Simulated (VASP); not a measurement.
B4PdRu2:

```
B Ru Pd
1.0
     4.24365    0.00000    0.00000
    -2.12183    3.67511    0.00000
     0.00000    0.00000    5.50649
B Ru Pd
4 2 1
Direct
  0.00000 0.00000 0.15483
  0.00000 0.00000 0.84517
  0.33333 0.66667 0.50000
  0.66667 0.33333 0.50000
  0.33333 0.66667 0.00000
  0.66667 0.33333 0.00000
  0.00000 0.00000 0.50000
```

The cell was generated, and may not be a known phase.

```yaml
Program: VASP 6.6.1
Task: relaxation of cell and atoms
Functional: PBE
Potentials_or_basis: VASP PAW PBE potentials, release 64 (B, Ru_pv, Pd)
Cutoff: 500 eV
k_mesh: 4 × 4 × 3
Occupations: gaussian, width 0.2 eV
Spin: no spin polarisation
```

At the start: pressure -10.9 GPa; volume 12.27 Å³/atom.

How do energy, volume and symmetry change on relaxing?

Over 8 steps the energy falls by 213.2 meV/atom and the volume is 11.60 Å³/atom (-5.5 %); space group P6/mmm (No. 191, to 0.1 Å) before and after.

The path:
| step | energy change (eV) | largest force (eV/Å) | pressure (GPa) | volume (Å³) |
| --- | --- | --- | --- | --- |
| 1 | 0.0000 | 4.8490 | -10.90 | 85.88 |
| 2 | 0.5880 | 14.6188 | 27.32 | 75.50 |
| 3 | -1.2417 | 2.0313 | -1.24 | 80.68 |
| 4 | -1.3554 | 0.2828 | 10.86 | 77.83 |
| 5 | -1.4565 | 0.2027 | 4.61 | 79.06 |
| 6 | -1.4790 | 0.3950 | -2.68 | 81.99 |
| 7 | -1.4873 | 0.2124 | -0.28 | 80.96 |
| 8 | -1.4925 | 0.0590 | -0.13 | 81.17 |

Final structure:
```cif
data_structure
_symmetry_space_group_name_H-M 'P 1'
_symmetry_Int_Tables_number 1
_cell_length_a 3.9914
_cell_length_b 3.9914
_cell_length_c 5.8833
_cell_angle_alpha 90.000
_cell_angle_beta 90.000
_cell_angle_gamma 120.000
_cell_volume 81.17
loop_
_atom_site_label
_atom_site_type_symbol
_atom_site_fract_x
_atom_site_fract_y
_atom_site_fract_z
_atom_site_occupancy
B1 B 0.00000 0.00000 0.13770 1
B2 B 0.00000 0.00000 0.86230 1
B3 B 0.33333 0.66667 0.50000 1
B4 B 0.66667 0.33333 0.50000 1
Ru1 Ru 0.33333 0.66667 0.00000 1
Ru2 Ru 0.66667 0.33333 0.00000 1
Pd1 Pd 0.00000 0.00000 0.50000 1
```

Caveat: the k points lie up to 0.45 Å⁻¹ apart in the final cell, too coarse for converged energies and pressures of a metal; the relaxation stopped at a loose force limit of 0.08 eV/Å, so its end isn't a converged minimum.

The PBE cell relaxation behind this (7 atoms in its input) took 2.5 min of wall time on one MPI rank of Intel Xeon 8481C. The command was `mpirun -np 1 vasp_std > vasp.out`. The host was shared with other jobs.
